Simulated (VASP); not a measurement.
Set up this calculation in VASP 6.6.1, as the native input.

```
Task                      : relaxation of the atoms
Functional                : PBEsol
Potentials or basis       : VASP PAW PBE potentials, release 64 (H, C, Cl)
Cutoff                    : 520 eV
k mesh                    : 2 × 2 × 1
Occupations               : fermi-dirac, width 0.02 eV
Spin                      : no spin polarisation
Dipole correction         : no
Atoms held fixed (from 0) : [0, 1, 2, 3, 4, 5, 6, 7, 11, 12, 13, 14, 15, 16, 17, 18]
Further INCAR settings    : LREAL = Auto; ALGO = Normal; EDIFF = 1e-06; IBRION = 2; EDIFFG = -0.03; NSW = 80
```

The structure of H11C20Cl lies in POSCAR:

```
H11C20Cl
1.0
    5.0487420000      0.0000000000      0.0000000000
    0.0000000000      5.0487420000      0.0000000000
    0.0000000000      0.0000000000     16.1355610000
H C Cl
11 20 1
Selective dynamics
Direct
    0.4277868800      0.0000000000      0.0619749100  F F F
    0.0722131600      0.0000000000      0.0619749100  F F F
    0.9277869200      0.0000000000      0.0619749100  F F F
    0.5722132000      0.0000000000      0.0619749100  F F F
    0.4277868800      0.5000000400      0.0619749100  F F F
    0.0722131600      0.5000000400      0.0619749100  F F F
    0.9277869200      0.5000000400      0.0619749100  F F F
    0.5722132000      0.5000000400      0.0619749100  F F F
    0.7500000600      0.0208818000      0.3802508400  T T T
    0.2500000200      0.4791182400      0.3802508400  T T T
    0.7500000600      0.4791182400      0.3802508400  T T T
    0.2500000200      0.0000000000      0.1013103900  F F F
    0.7500000600      0.0000000000      0.1013103900  F F F
    0.2500000200      0.5000000400      0.1013103900  F F F
    0.7500000600      0.5000000400      0.1013103900  F F F
    0.2500000200      0.2500000200      0.1566230000  F F F
    0.7500000600      0.2500000200      0.1566230000  F F F
    0.2500000200      0.7500000600      0.1566230000  F F F
    0.7500000600      0.7500000600      0.1566230000  F F F
    0.0000000000      0.2500000200      0.2119356100  T T T
    0.5000000400      0.2500000200      0.2119356100  T T T
    0.0000000000      0.7500000600      0.2119356100  T T T
    0.5000000400      0.7500000600      0.2119356100  T T T
    0.0000000000      0.0000000000      0.2672482200  T T T
    0.5000000400      0.0000000000      0.2672482200  T T T
    0.0000000000      0.5000000400      0.2672482200  T T T
    0.5000000400      0.5000000400      0.2672482200  T T T
    0.2500000200      0.0969069000      0.3163633400  T T T
    0.7500000600      0.0969069000      0.3163633400  T T T
    0.2500000200      0.4030931400      0.3163633400  T T T
    0.7500000600      0.4030931400      0.3163633400  T T T
    1.0580879800      0.2958760800      0.4056605600  T T T
```

The input as run:

INCAR

```
SYSTEM = H11C20Cl
  PREC = Accurate
  ENCUT = 520
  EDIFF = 1E-6
  ISMEAR = -1
  SIGMA = 0.02
  LREAL = Auto
  LASPH = .True.
  NELM = 60
  ALGO = Normal
  ISIF = 2
  LWAVE = .False.
  LCHARG = .False.
  GGA = PS
  IBRION = 2
  NSW = 80
  EDIFFG = -0.03
```

KPOINTS

```
regular mesh
0
Gamma
  2 2 1
  0 0 0
```

Potentials or basis: VASP PAW PBE potentials, release 64 (H, C, Cl).

Launch:

```bash
$ cat potpaw_PBE.64/H/POTCAR potpaw_PBE.64/C/POTCAR potpaw_PBE.64/Cl/POTCAR > POTCAR
$ mpirun -np 1 vasp_std > vasp.out
```

It gave:

```
Energy gained by relaxing : 348.7 meV/atom
Ionic steps               : 46
Band gap on the k mesh    : 2.22 eV (least direct gap 2.27 eV)
```

Caveat: the k points lie up to 0.62 Å⁻¹ apart; there is no dipole correction, which matters where the two faces differ.

Run time: 87 min on 1 thread of Intel(R) Xeon(R) Platinum 8259CL CPU @ 2.50GHz (Skylake/Cascade Lake), with other jobs on the host, peak memory 0.53 GiB.
